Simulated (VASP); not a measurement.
# CBr2 (P-3m1) in VASP: single point with PBEsol

Aim: the single point of CBr2 with PBEsol.

All numbers are computed with VASP 6.6.1; they aren't measurements. Logs are shortened: lines on timing, memory, paths and dates and some standing lists are left out, and cuts for length are marked.

## Step 1: The cell of the first run

It takes space group P-3m1 (No. 164, trigonal). The conventional cell has a = 3.434 Å, b = 3.434 Å, c = 6.146 Å, α = 90.00°, β = 90.00°, γ = 120.00°. Within 3.2 Å of C (site symmetry -3m) lie 6 Br at 2.42 Å. Br (site symmetry 3m) has 3 C at 2.42 Å within 3.2 Å.

## Step 2: Single point, PBEsol

INCAR

```
SYSTEM = CBr2
  ALGO = Normal
  EDIFF = 1E-6
  ENCUT = 600
  GGA = PS
  GGA_COMPAT = .False.
  ISIF = 2
  ISMEAR = 1
  LASPH = .True.
  LCHARG = .False.
  LREAL = .False.
  LWAVE = .False.
  NBANDS = 16
  NELM = 120
  PREC = Accurate
  SIGMA = 0.02
```

KPOINTS

```
k-points
0
Gamma
  8 8 5
  0 0 0
```

POSCAR

```
CBr2
1.0
    3.4340963605      0.0000000000      0.0000000000
   -1.7170481802      2.9740146872      0.0000000000
    0.0000000000      0.0000000000      6.1456198143
C Br
1 2
Direct
    0.0000000000      0.0000000000      0.0000000000
    0.3333333333      0.6666666667      0.2246861843
    0.6666666667      0.3333333333      0.7753138157
```

Potentials or basis: VASP PAW PBE potentials, release 64 (C, Br).

Run with:

```console
$ cat potpaw_PBE.64/C/POTCAR potpaw_PBE.64/Br/POTCAR > POTCAR
$ mpirun -np 1 vasp_std > vasp.out
```

OUTCAR:

```text
SYSTEM = CBr2
   EDIFF = 1E-6
   ENCUT = 600
   GGA = PS
   ISIF = 2
   ISMEAR = 1
   LASPH = .True.
   LREAL = .False.
   NELM = 120
   PREC = Accurate

 ion  position               nearest neighbor table
   1  0.000  0.000  0.000-   2 2.42   3 2.42   2 2.42   3 2.42   3 2.42   2 2.42
   2  0.333  0.667  0.225-   1 2.42   1 2.42   1 2.42
   3  0.667  0.333  0.775-   1 2.42   1 2.42   1 2.42

  LATTYP: Found a hexagonal cell.
 ALAT       =     3.4340963605
 C/A-ratio  =     1.7895886339

  Lattice vectors:

 A1 = (   3.4340963605,   0.0000000000,   0.0000000000)
 A2 = (  -1.7170481802,   2.9740146872,   0.0000000000)
 A3 = (   0.0000000000,   0.0000000000,   6.1456198143)

Analysis of symmetry for initial positions (statically):
=====================================================================
 Subroutine PRICEL returns:
 Original cell was already a primitive cell.

 Routine SETGRP: Setting up the symmetry group for a
 hexagonal supercell.

 Subroutine GETGRP returns: Found 12 space group operations
 (whereof 12 operations were pure point group operations)
 out of a pool of 24 trial point group operations.

The static configuration has the point symmetry D_3d.

Analysis of symmetry for dynamics (positions and initial velocities):
=====================================================================
 Subroutine PRICEL returns:
 Original cell was already a primitive cell.

 Routine SETGRP: Setting up the symmetry group for a
 hexagonal supercell.

 Subroutine GETGRP returns: Found 12 space group operations
 (whereof 12 operations were pure point group operations)
 out of a pool of 24 trial point group operations.

The dynamic configuration has the point symmetry D_3d.

 Subroutine INISYM returns: Found 12 space group operations
 (whereof 12 operations are pure point group operations),
 and found     1 'primitive' translations

----------------------------------------------------------------------------------------

                                     Primitive cell

  volume of cell :      62.7655

  direct lattice vectors                    reciprocal lattice vectors
     3.434096360  0.000000000  0.000000000     0.291197420  0.168122909  0.000000000
    -1.717048180  2.974014687  0.000000000     0.000000000  0.336245818  0.000000000
     0.000000000  0.000000000  6.145619814     0.000000000  0.000000000  0.162717518

  length of vectors
     3.434096360  3.434096360  6.145619814     0.336245818  0.336245818  0.162717518
[... 84 lines left out ...]
   LREAL  =      F    real-space projection
   EDIFFG = 0.1E-04   stopping-criterion for IOM
   NSW    =      0    number of steps for IOM
   IBRION =     -1    ionic relax: 0-MD 1-quasi-New 2-CG
   NFREE  =      0    steps in history (QN), initial steepest desc. (CG)
   ISIF   =      2    stress and relaxation
   ISYM   =      2    0-nonsym 1-usesym 2-fastsym
   POTIM  = 0.5000    time-step for ionic-motion
   TEBEG  =    0.0;   TEEND  =   0.0 temperature during run
   PSTRESS=    0.0 pullay stress
   NELECT =      18.0000    total number of electrons
   NUPDOWN=      -1.0000    fix difference up-down
   EMIN   =  10.00;   EMAX   =-10.00  energy-range for DOS
   EFERMI =   0.00;   METHOD = LEGACY
   ISMEAR =     1;   SIGMA  =   0.02  broadening in eV -4-tet -1-fermi 0-gaus
   EFERMI_NEDOS =   21; number of points for ismear=-14 and -15
   IALGO  =     38    algorithm
   IMIX   =      4    mixing-type and parameters
     AMIX     =   0.40;   BMIX     =  1.00
     AMIX_MAG =   1.60;   BMIX_MAG =  1.00
  volume/ion in A,a.u.               =      20.92       141.19
  Fermi-wavevector in a.u.,A,eV,Ry     =   1.079589  2.040128 15.857768  1.165513
  Thomas-Fermi vector in A             =   2.215558
   LORBIT       =      0    0 simple, 1 ext, 2 COOP (PROOUT), +10 PAW based schemes
   GGA     = PS    functional components
   LHFCALC =     F    Hartree Fock is set to
   AEXX    =    0.0000 exact exchange contribution
   IVDW    =     0    specifies the selected vdW correction
   LEPSILON=     F    determine dielectric tensor
   LRPA    =     F    only Hartree local field effects (RPA)
 non-spin polarized calculation
 Methfessel and Paxton  Order N= 1 SIGMA  =   0.02
  energy-cutoff  :      600.00
  volume of cell :       62.77
 maximum number of plane-waves:      2114
 NGX is ok and might be reduce to    28

 number of electron      17.9999999 magnetization

 Free energy of the ion-electron system (eV)
  ---------------------------------------------------
  ext. energy  EPLUGINS =         0.00000000
  ---------------------------------------------------
  free energy    TOTEN  =        -9.19886790 eV

  energy without entropy =       -9.19889541  energy(sigma->0) =       -9.19887707

 E-fermi :   2.3326     XC(G=0):  -9.5280

 val. band max:        2.3162120964   @ k =   0.1250  -0.0000   0.4000
 cond. band min:       3.5374892515   @ k =   0.0000   0.0000   0.4000
 fundamental gap:      1.2212771551
 Fermi energy:         2.3326202274

 k-point     1 :       0.0000    0.0000    0.0000
  band No.  band energies     occupation
      1     -14.1935      2.00000
      2     -12.6418      2.00000
      3      -6.2387      2.00000
      4       0.4786      2.00000
      5       0.4786      2.00000
      6       0.5380      2.00000
[... 433 lines left out ...]
      3      -7.3894      2.00000
      4      -3.0502      2.00000
      5      -2.4274      2.00000
      6      -1.5469      2.00000
[... 8 lines left out ...]
     15      12.5707      0.00000
     16      12.9065      0.00000

 [... further k-points ...]

------------------------ aborting loop because EDIFF is reached ----------------------------------------

  FORCE on cell =-STRESS in cart. coord.  units (eV):
  Direction    XX          YY          ZZ          XY          YZ          ZX
  --------------------------------------------------------------------------------------
  -------------------------------------------------------------------------------------
  Total        0.0152046      0.0152046      0.0151674      0.0000000      0.0000000      0.0000000
  in kB        0.3881181      0.3881181      0.3871685      0.0000000      0.0000000      0.0000000
  external PRESSURE =       0.3878016 kB  Pullay stress =       0.0000000 kB

 VOLUME and BASIS-vectors are now :
 -----------------------------------------------------------------------------
  energy-cutoff  :      600.00
  volume of cell :       62.77
      direct lattice vectors                 reciprocal lattice vectors
     3.434096360  0.000000000  0.000000000     0.291197420  0.168122909  0.000000000
    -1.717048180  2.974014687  0.000000000     0.000000000  0.336245818  0.000000000
     0.000000000  0.000000000  6.145619814     0.000000000  0.000000000  0.162717518

 POSITION                                       TOTAL-FORCE (eV/Angst)
 -----------------------------------------------------------------------------------
      0.00000      0.00000      0.00000        -0.000000      0.000000      0.000000
     -0.00000      1.98268      1.38084        -0.000000      0.000000      0.008105
      1.71705      0.99134      4.76478         0.000000      0.000000     -0.008105
 -----------------------------------------------------------------------------------
    total drift:                                0.000000     -0.000000     -0.000000

  FREE ENERGIE OF THE ION-ELECTRON SYSTEM (eV)
  ---------------------------------------------------
  free  energy   TOTEN  =        -9.1988678954 eV

  energy  without entropy=       -9.1988954144  energy(sigma->0) =       -9.19887707
```

OSZICAR:

```text
N       E                     dE             d eps       ncg     rms          rms(c)
DAV:   1     0.928650594717E+02    0.92865E+02   -0.85365E+03  1280   0.110E+03
DAV:   2    -0.352093448778E+01   -0.96386E+02   -0.90704E+02  1744   0.175E+02
DAV:   3    -0.916359337251E+01   -0.56427E+01   -0.56169E+01  1544   0.476E+01
DAV:   4    -0.921120484367E+01   -0.47611E-01   -0.47599E-01  1712   0.508E+00
DAV:   5    -0.921163011224E+01   -0.42527E-03   -0.42527E-03  1608   0.474E-01    0.807E+00
DAV:   6    -0.920247314460E+01    0.91570E-02   -0.99655E-03  1552   0.712E-01    0.491E+00
DAV:   7    -0.920110734883E+01    0.13658E-02   -0.14879E-02  1424   0.924E-01    0.256E-01
DAV:   8    -0.919881484681E+01    0.22925E-02   -0.21716E-03  1464   0.455E-01    0.563E-02
DAV:   9    -0.919887324260E+01   -0.58396E-04   -0.62578E-04  1568   0.168E-01    0.380E-02
DAV:  10    -0.919886760990E+01    0.56327E-05   -0.22957E-05  1592   0.366E-02    0.965E-03
DAV:  11    -0.919886789544E+01   -0.28554E-06   -0.36253E-06  1576   0.135E-02
   1 F= -.91988679E+01 E0= -.91988771E+01  d E =0.275190E-04
```

Wall time 22 s (1 thread of Intel Xeon (Emerald Rapids), shared host); peak memory 0.21 GiB.

What came out:

```
Free energy            : -9.1989 eV
Pressure               : 0.0 GPa
Largest force          : 0.008 eV/Å
Band gap on the k mesh : 1.22 eV (least direct gap 1.56 eV)
```

Forces on the atoms (eV/Å):
```
C    0.000  0.000  0.000
Br   0.000  0.000  0.008
Br   0.000  0.000 -0.008
```

Caveat: the PAW data sets were made with another functional, which shifts forces and pressure a little; this functional lacks dispersion, which binds layers or chains, so the pressure and a relaxed spacing across them are unreliable.
